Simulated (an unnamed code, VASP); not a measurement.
ZnH5 in VASP and in the unnamed code

```
CELL_PARAMETERS angstrom
-2.27420 2.27420 2.39543
2.27420 -2.27420 2.39543
2.27420 2.27420 -2.39543
ATOMIC_POSITIONS crystal
Zn 0.50000 0.50000 0.00000
H 0.00000 0.70816 0.70816
H 0.00000 0.29184 0.29184
H 0.29184 0.00000 0.29184
H 0.70816 0.00000 0.70816
H 0.00000 0.00000 0.00000
```

Alike in both runs: task single point; functional PBE; k mesh 6 × 6 × 6; occupations gaussian, width 0.1 eV; no spin polarisation.

```csv
,VASP,unnamed code
version,VASP 6.6.1,unnamed code
potentials or method,"VASP PAW PBE potentials, release 64 (Zn, H)","scalar-relativistic, plane waves, PAW"
plane-wave cutoff (eV),520,420
valence electrons in the cell,17,17
```

```tsv
	VASP	unnamed code	unnamed code less VASP
gap on the k mesh at the Fermi level (eV)	none	none	-
pressure (GPa)	-11.9	-11.8	+0.10
traceless stress, the component that is largest in VASP (GPa)	11.95	11.95	-0.002
rms of the force components (eV/Å)	0.025	0.027	+0.0018
```

Atom by atom the forces differ by 0.002 eV/Å (rms over components). A gap of «none» marks a metal or a gap that the smearing closes.

Cost of the runs:

- unnamed code: 2.5 s of wall time on 1 thread of an Arm Neoverse N1, started by `dft run input.yaml --threads 1 --pin off --max-ram 2560MiB --backend cpu --events-out ev --progress --plain --runs-dir out`.

Each run was timed once on a host shared with other jobs, which can slow it. A time includes anything else that the run computed. The unnamed code was a development build. These times show the scale of the cost.
